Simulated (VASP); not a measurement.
# BaZrO3 (Pm-3m) in VASP: single point with PBE

Aim: the single point of BaZrO3 with PBE.

Everything below comes from runs of VASP 6.6.1. Logs are shortened: lines on timing, memory, paths and dates and some standing lists are left out, and cuts for length are marked.

## 1. The cell of the first run

The structure is cubic, space group Pm-3m (No. 221). The conventional cell has a = 4.227 Å, b = 4.227 Å, c = 4.227 Å, α = 90.00°, β = 90.00°, γ = 90.00°. Within 3.9 Å of Ba (site symmetry m-3m) lie 12 O at 2.99 Å and 8 Zr at 3.66 Å. Zr (site symmetry m-3m) has 6 O at 2.11 Å within 2.8 Å. Within 2.8 Å of O (site symmetry 4/mmm) lie 2 Zr at 2.11 Å.

## 2. Single point, PBE

INCAR reads:

```
SYSTEM = BaZrO3
  PREC = Accurate
  ENCUT = 600
  EDIFF = 1E-6
  ISMEAR = 0
  SIGMA = 0.02
  LREAL = .FALSE.
  LASPH = .TRUE.
  NELM = 120
  ALGO = Normal
  ISIF = 2
  LWAVE = .FALSE.
  LCHARG = .FALSE.
  GGA = PE
  NBANDS = 28
  GGA_COMPAT = .FALSE.
```

KPOINTS reads:

```
Automatic mesh
0
G
  6 6 6
  0 0 0
```

POSCAR reads:

```
BaZrO3
1.0
    4.2272054793      0.0000000000      0.0000000000
    0.0000000000      4.2272054793      0.0000000000
    0.0000000000      0.0000000000      4.2272054793
Ba Zr O
1 1 3
Direct
    0.0000000000      0.0000000000      0.0000000000
    0.5000000000      0.5000000000      0.5000000000
    0.5000000000      0.5000000000      0.0000000000
    0.5000000000      0.0000000000      0.5000000000
    0.0000000000      0.5000000000      0.5000000000
```

Potentials or basis: VASP PAW PBE potentials, release 64 (Ba_sv, Zr_sv, O).

On the command line:

```
$ cat potpaw_PBE.64/Ba_sv/POTCAR potpaw_PBE.64/Zr_sv/POTCAR potpaw_PBE.64/O/POTCAR > POTCAR
$ mpirun -np 1 vasp_std > vasp.out
```

OUTCAR:

```text
SYSTEM = BaZrO3
   PREC = Accurate
   ENCUT = 600
   EDIFF = 1E-6
   ISMEAR = 0
   LREAL = .FALSE.
   LASPH = .TRUE.
   NELM = 120
   ISIF = 2
   GGA = PE

 ion  position               nearest neighbor table
   1  0.000  0.000  0.000-   3 2.99   4 2.99   5 2.99   4 2.99   5 2.99   3 2.99   5 2.99   5 2.99
                             3 2.99   4 2.99   4 2.99   3 2.99   2 3.66   2 3.66   2 3.66   2 3.66
   2  0.500  0.500  0.500-   3 2.11   4 2.11   5 2.11   3 2.11   4 2.11   5 2.11   1 3.66   1 3.66
                             1 3.66   1 3.66   1 3.66   1 3.66   1 3.66   1 3.66
   3  0.500  0.500  0.000-   2 2.11   2 2.11   1 2.99   1 2.99   1 2.99   1 2.99
   4  0.500  0.000  0.500-   2 2.11   2 2.11   1 2.99   1 2.99   1 2.99   1 2.99
   5  0.000  0.500  0.500-   2 2.11   2 2.11   1 2.99   1 2.99   1 2.99   1 2.99

  LATTYP: Found a simple cubic cell.
 ALAT       =     4.2272054793

  Lattice vectors:

 A1 = (   4.2272054793,   0.0000000000,   0.0000000000)
 A2 = (   0.0000000000,   4.2272054793,   0.0000000000)
 A3 = (   0.0000000000,   0.0000000000,   4.2272054793)

Analysis of symmetry for initial positions (statically):
=====================================================================
 Subroutine PRICEL returns:
 Original cell was already a primitive cell.

 Routine SETGRP: Setting up the symmetry group for a
 simple cubic supercell.

 Subroutine GETGRP returns: Found 48 space group operations
 (whereof 48 operations were pure point group operations)
 out of a pool of 48 trial point group operations.

The static configuration has the point symmetry O_h .

Analysis of symmetry for dynamics (positions and initial velocities):
=====================================================================
 Subroutine PRICEL returns:
 Original cell was already a primitive cell.

 Routine SETGRP: Setting up the symmetry group for a
 simple cubic supercell.

 Subroutine GETGRP returns: Found 48 space group operations
 (whereof 48 operations were pure point group operations)
 out of a pool of 48 trial point group operations.

The dynamic configuration has the point symmetry O_h .

 Subroutine INISYM returns: Found 48 space group operations
 (whereof 48 operations are pure point group operations),
 and found     1 'primitive' translations

----------------------------------------------------------------------------------------

                                     Primitive cell

  volume of cell :      75.5371

  direct lattice vectors                    reciprocal lattice vectors
     4.227205479  0.000000000  0.000000000     0.236562903  0.000000000  0.000000000
     0.000000000  4.227205479  0.000000000     0.000000000  0.236562903  0.000000000
     0.000000000  0.000000000  4.227205479     0.000000000  0.000000000  0.236562903

  length of vectors
     4.227205479  4.227205479  4.227205479     0.236562903  0.236562903  0.236562903

  position of ions in fractional coordinates (direct lattice)
     0.000000000  0.000000000  0.000000000
     0.500000000  0.500000000  0.500000000
     0.500000000  0.500000000  0.000000000
     0.500000000  0.000000000  0.500000000
     0.000000000  0.500000000  0.500000000

  ion indices of the primitive-cell ions
   primitive index   ion index
                 1           1
                 2           2
                 3           3
                 4           4
                 5           5

----------------------------------------------------------------------------------------

 KPOINTS: Automatic mesh

Automatic generation of k-mesh.
 Grid dimensions read from file:
 generate k-points for:    6    6    6

 Generating k-lattice:

  Cartesian coordinates                     Fractional coordinates (reciprocal lattice)
     0.039427151  0.000000000  0.000000000     0.166666667  0.000000000  0.000000000
     0.000000000  0.039427151  0.000000000     0.000000000  0.166666667  0.000000000
     0.000000000  0.000000000  0.039427151     0.000000000  0.000000000  0.166666667

  Length of vectors
     0.039427151  0.039427151  0.039427151

  Shift w.r.t. Gamma in fractional coordinates (k-lattice)
     0.000000000  0.000000000  0.000000000

 Subroutine IBZKPT returns following result:
 ===========================================

 Found     20 irreducible k-points:

 Following reciprocal coordinates:
            Coordinates               Weight
  0.000000  0.000000  0.000000      1.000000
  0.166667  0.000000  0.000000      6.000000
  0.333333  0.000000  0.000000      6.000000
  0.500000  0.000000  0.000000      3.000000
  0.166667  0.166667  0.000000     12.000000
  0.333333  0.166667  0.000000     24.000000
[... 12 lines left out ...]
  0.500000  0.500000  0.333333      6.000000
  0.500000  0.500000  0.500000      1.000000
   k-points           NKPTS =     20   k-points in BZ     NKDIM =     20   number of bands    NBANDS=     28
   number of dos      NEDOS =    301   number of ions     NIONS =      5
   total plane-waves  NPLWV =  46656
   dimension x,y,z NGX =    36 NGY =   36 NGZ =   36
   dimension x,y,z NGXF=    72 NGYF=   72 NGZF=   72
   ions per type =               1   1   3
   NGX,Y,Z   is equivalent  to a cutoff of  14.16, 14.16, 14.16 a.u.
   NGXF,Y,Z  is equivalent  to a cutoff of  28.32, 28.32, 28.32 a.u.
 SYSTEM =  BaZrO3
   PREC   = accura    normal or accurate (medium, high low for compatibility)
   ISTART =      0    job   : 0-new  1-cont  2-samecut
   ICHARG =      2    charge: 1-file 2-atom 10-const
   ISPIN  =      1    spin polarized calculation?
   LNONCOLLINEAR =      F non collinear calculations
   LSORBIT =      F    spin-orbit coupling
   LASPH  =      T    aspherical Exc in radial PAW
   ENCUT  =  600.0 eV  44.10 Ry    6.64 a.u.   8.44  8.44  8.44*2*pi/ulx,y,z
   NELM   =    120;   NELMIN=  2; NELMDL= -5     # of ELM steps
   EDIFF  = 0.1E-05   stopping-criterion for ELM
   LREAL  =      F    real-space projection
   EDIFFG = 0.1E-04   stopping-criterion for IOM
   NSW    =      0    number of steps for IOM
   IBRION =     -1    ionic relax: 0-MD 1-quasi-New 2-CG
   NFREE  =      0    steps in history (QN), initial steepest desc. (CG)
   ISIF   =      2    stress and relaxation
   ISYM   =      2    0-nonsym 1-usesym 2-fastsym
   POTIM  = 0.5000    time-step for ionic-motion
   TEBEG  =    0.0;   TEEND  =   0.0 temperature during run
   PSTRESS=    0.0 pullay stress
   NELECT =      40.0000    total number of electrons
   NUPDOWN=      -1.0000    fix difference up-down
   EMIN   =  10.00;   EMAX   =-10.00  energy-range for DOS
   EFERMI =   0.00;   METHOD = LEGACY
   ISMEAR =     0;   SIGMA  =   0.02  broadening in eV -4-tet -1-fermi 0-gaus
   EFERMI_NEDOS =   21; number of points for ismear=-14 and -15
   IALGO  =     38    algorithm
   IMIX   =      4    mixing-type and parameters
     AMIX     =   0.40;   BMIX     =  1.00
     AMIX_MAG =   1.60;   BMIX_MAG =  1.00
  volume/ion in A,a.u.               =      15.11       101.95
  Fermi-wavevector in a.u.,A,eV,Ry     =   1.324468  2.502882 23.867551  1.754215
  Thomas-Fermi vector in A             =   2.454000
   LORBIT       =      0    0 simple, 1 ext, 2 COOP (PROOUT), +10 PAW based schemes
   GGA     = PE    functional components
   LHFCALC =     F    Hartree Fock is set to
   AEXX    =    0.0000 exact exchange contribution
   IVDW    =     0    specifies the selected vdW correction
   LEPSILON=     F    determine dielectric tensor
   LRPA    =     F    only Hartree local field effects (RPA)
 non-spin polarized calculation
 Gauss-broadening in eV      SIGMA  =   0.02
  energy-cutoff  :      600.00
  volume of cell :       75.54
 maximum number of plane-waves:      2560
 NGX is ok and might be reduce to    36
   NGX = 17   NGY = 17   NGZ = 17

 number of electron      40.0000022 magnetization

 Free energy of the ion-electron system (eV)
  ---------------------------------------------------
  ext. energy  EPLUGINS =         0.00000000
  ---------------------------------------------------
  free energy    TOTEN  =       -41.73101381 eV

  energy without entropy =      -41.73101381  energy(sigma->0) =      -41.73101381

 E-fermi :   3.7983     XC(G=0): -10.6424

 val. band max:        3.6073779826   @ k =   0.5000   0.5000   0.5000
 cond. band min:       6.7405840210   @ k =   0.0000   0.0000   0.0000
 fundamental gap:      3.1332060384
 Fermi energy:         3.7982774824

 k-point     1 :       0.0000    0.0000    0.0000
  band No.  band energies     occupation
      1     -43.5717      2.00000
      2     -21.7869      2.00000
      3     -21.6990      2.00000
      4     -21.6990      2.00000
      5     -21.6990      2.00000
      6     -12.7192      2.00000
[... 20 lines left out ...]
     27      10.7870      0.00000
     28      10.7870      0.00000

 k-point     2 :       0.1667    0.0000    0.0000
  band No.  band energies     occupation
      1     -43.5709      2.00000
      2     -21.8703      2.00000
      3     -21.6975      2.00000
      4     -21.6975      2.00000
      5     -21.6585      2.00000
      6     -12.7189      2.00000
[... 20 lines left out ...]
     27      10.7875      0.00000
     28      11.6179      0.00000

 k-point     3 :       0.3333    0.0000    0.0000
  band No.  band energies     occupation
      1     -43.5695      2.00000
      2     -21.9936      2.00000
      3     -21.6945      2.00000
      4     -21.6945      2.00000
      5     -21.6169      2.00000
      6     -12.8077      2.00000
[... 20 lines left out ...]
     27      11.0939      0.00000
     28      11.1895      0.00000

 k-point     4 :       0.5000    0.0000    0.0000
  band No.  band energies     occupation
      1     -43.5688      2.00000
      2     -22.0489      2.00000
      3     -21.6931      2.00000
      4     -21.6931      2.00000
      5     -21.6006      2.00000
      6     -12.8605      2.00000
[... 20 lines left out ...]
     27      10.8156      0.00000
     28      11.9600      0.00000

 k-point     5 :       0.1667    0.1667    0.0000
  band No.  band energies     occupation
      1     -43.5702      2.00000
      2     -21.8873      2.00000
      3     -21.7543      2.00000
      4     -21.6961      2.00000
      5     -21.6281      2.00000
      6     -12.6690      2.00000
[... 20 lines left out ...]
     27      11.2164      0.00000
     28      11.5805      0.00000

 k-point     6 :       0.3333    0.1667    0.0000
  band No.  band energies     occupation
      1     -43.5688      2.00000
      2     -21.9719      2.00000
      3     -21.7623      2.00000
      4     -21.6931      2.00000
      5     -21.6182      2.00000
      6     -12.7013      2.00000
[... 339 lines left out ...]
      5     -21.6649      2.00000
      6     -11.9846      2.00000
[... 20 lines left out ...]
     27      11.7556      0.00000
     28      11.7556      0.00000

 k-point    18 :       0.5000    0.3333    0.3333
  band No.  band energies     occupation
      1     -43.5645      2.00000
      2     -21.9202      2.00000
      3     -21.8552      2.00000
      4     -21.8536      2.00000
      5     -21.6772      2.00000
      6     -11.9276      2.00000
[... 20 lines left out ...]
     27      11.7146      0.00000
     28      12.3850      0.00000

 k-point    19 :       0.5000    0.5000    0.3333
  band No.  band energies     occupation
      1     -43.5638      2.00000
      2     -21.9070      2.00000
      3     -21.9070      2.00000
      4     -21.8525      2.00000
      5     -21.6809      2.00000
      6     -11.8369      2.00000
[... 20 lines left out ...]
     27      11.9692      0.00000
     28      12.7004      0.00000

 k-point    20 :       0.5000    0.5000    0.5000
  band No.  band energies     occupation
      1     -43.5631      2.00000
      2     -21.9049      2.00000
      3     -21.9049      2.00000
      4     -21.9049      2.00000
      5     -21.6729      2.00000
      6     -11.5784      2.00000
[... 20 lines left out ...]
     27      12.5844      0.00000
     28      12.5844      0.00000

------------------------ aborting loop because EDIFF is reached ----------------------------------------

  FORCE on cell =-STRESS in cart. coord.  units (eV):
  Direction    XX          YY          ZZ          XY          YZ          ZX
  --------------------------------------------------------------------------------------
  -------------------------------------------------------------------------------------
  Total        0.3714989      0.3714989      0.3714989     -0.0000000     -0.0000000      0.0000000
  in kB        7.8796709      7.8796709      7.8796709     -0.0000000     -0.0000000      0.0000000
  external PRESSURE =       7.8796709 kB  Pullay stress =       0.0000000 kB

 VOLUME and BASIS-vectors are now :
 -----------------------------------------------------------------------------
  energy-cutoff  :      600.00
  volume of cell :       75.54
      direct lattice vectors                 reciprocal lattice vectors
     4.227205479  0.000000000  0.000000000     0.236562903  0.000000000  0.000000000
     0.000000000  4.227205479  0.000000000     0.000000000  0.236562903  0.000000000
     0.000000000  0.000000000  4.227205479     0.000000000  0.000000000  0.236562903

 POSITION                                       TOTAL-FORCE (eV/Angst)
 -----------------------------------------------------------------------------------
      0.00000      0.00000      0.00000         0.000000      0.000000      0.000000
      2.11360      2.11360      2.11360         0.000000      0.000000      0.000000
      2.11360      2.11360      0.00000         0.000000      0.000000      0.000000
      2.11360      0.00000      2.11360         0.000000      0.000000      0.000000
      0.00000      2.11360      2.11360         0.000000      0.000000      0.000000
 -----------------------------------------------------------------------------------
    total drift:                                0.000000      0.000000      0.000000

  FREE ENERGIE OF THE ION-ELECTRON SYSTEM (eV)
  ---------------------------------------------------
  free  energy   TOTEN  =       -41.7310138140 eV

  energy  without entropy=      -41.7310138140  energy(sigma->0) =      -41.73101381
```

It took 47 s on 1 thread of Intel Xeon (Emerald Rapids), shared host; peak memory 0.23 GiB.

What came out:

```
Free energy            : -41.7310 eV
Pressure               : 0.8 GPa
Band gap on the k mesh : 3.13 eV (least direct gap 3.38 eV)
```

Caveat: spin-orbit coupling is left out, which moves the levels of the heavy elements. A k mesh can miss the band edges.
